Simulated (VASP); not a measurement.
The system is SnTe.

```
Sn Te
1.0
     0.00000    3.15085    3.15085
     3.15085    0.00000    3.15085
     3.15085    3.15085    0.00000
Sn Te
1 1
Direct
  0.00000 0.00000 0.00000
  0.50000 0.50000 0.50000
```

Base run:

```yaml
Program: VASP 6.6.1
Functional: PBEsol
Potentials_or_basis: VASP PAW PBE potentials, release 64 (Sn_d, Te)
Cutoff: 400 eV
k_mesh: 8 × 8 × 8
Occupations: fermi-dirac, width 0.02 eV
Spin: no spin polarisation
```

Its results: band gap on the k mesh 0.14 eV; pressure -0.3 GPa.

Task: The run is repeated on the same cell with these changes: functional from PBEsol to r2SCAN; cutoff from 400 eV to 440 eV. What comes out?

Result: Band gap on the k mesh 0.03 eV; pressure 1.6 GPa.

Caveats: semilocal functionals underestimate gaps, and a narrow one can read as zero; the PAW data sets were made with another functional, which shifts forces and pressure a little; spin-orbit coupling is left out, which moves the levels of the heavy elements.

A k mesh can miss the band edges.

Of two timed runs behind this (inputs of 2 atoms), the shorter needed 27 s of wall time and the longer 2.7 min, on one MPI rank of Intel Xeon (Emerald Rapids) or Intel Xeon 8481C. Launch command: `mpirun -np 1 vasp_std > vasp.out`. The hosts were shared with other jobs.
